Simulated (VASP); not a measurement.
Set up this calculation in VASP 6.6.1, as the native input.

- Task: relaxation of cell and atoms
- Functional: PBE
- Potentials or basis: VASP PAW PBE potentials, release 64 (Be, Ge_d)
- Cutoff: 600 eV
- k mesh: 4 × 4 × 4
- Occupations: gaussian, width 0.1 eV
- Spin: no spin polarisation
- Dipole correction: no
- Further INCAR settings: ALGO = Normal; EDIFF = 1e-07; IBRION = 2; EDIFFG = -0.04; NSW = 90; ISIF = 3

The structure of Be6Ge lies in POSCAR:

```
Be6Ge
1.0
    3.8864510700      0.0000000000      0.0000000000
    0.0000000000      3.8864510700      0.0000000000
    0.0000000000      0.0000000000      3.8864510700
Be Ge
6 1
Direct
    0.7983171900      0.5000000000      0.5000000000
    0.2016828100      0.5000000000      0.5000000000
    0.5000000000      0.5000000000      0.7983171900
    0.5000000000      0.5000000000      0.2016828100
    0.5000000000      0.2016828100      0.5000000000
    0.5000000000      0.7983171900      0.5000000000
    0.0000000000      0.0000000000      0.0000000000
```

The cell was generated, and may not be a known phase.

These files were run (other wordings do the same):

INCAR

```
  PREC = Accurate
  ENCUT = 600
  EDIFF = 1E-7
  ISMEAR = 0
  SIGMA = 0.1
  LREAL = F
  LASPH = T
  NELM = 120
  ALGO = Normal
  ISIF = 3
  LWAVE = F
  LCHARG = F
  GGA = PE
  IBRION = 2
  NSW = 90
  EDIFFG = -0.04
  GGA_COMPAT = F
  NELMIN = 4
```

KPOINTS

```
regular mesh
0
Gamma
  4 4 4
```

Potentials or basis: VASP PAW PBE potentials, release 64 (Be, Ge_d).

The run is started by

```sh
$ cat potpaw_PBE.64/Be/POTCAR potpaw_PBE.64/Ge_d/POTCAR > POTCAR
$ mpirun -np 1 vasp_std > vasp.out
```

It gave:

```json
{
  "Relaxed volume": "16.72 Å³/atom",
  "Relaxed cell": "a = 4.892 Å, b = 4.892 Å, c = 4.892 Å, α = 90.00°, β = 90.00°, γ = 90.00°",
  "Space group after relaxing (to 0.1 Å)": "Pm-3m (No. 221)",
  "Energy gained by relaxing": "1513.3 meV/atom",
  "Ionic steps": "9",
  "Pressure after relaxing": "0.1 GPa",
  "Largest force after relaxing": "0.039 eV/Å",
  "Band gap on the k mesh": "zero (bands 13 and 14 overlap by 1.10 eV)"
}
```

Caveat: the k points lie up to 0.32 Å⁻¹ apart in the final cell, too coarse for converged energies and pressures of a metal; the volume moved by over 15 % at a fixed basis, so the end points are rough.

It took 2.3 min on 1 thread of Intel Xeon 8481C, on a shared host, peak memory 0.18 GiB.
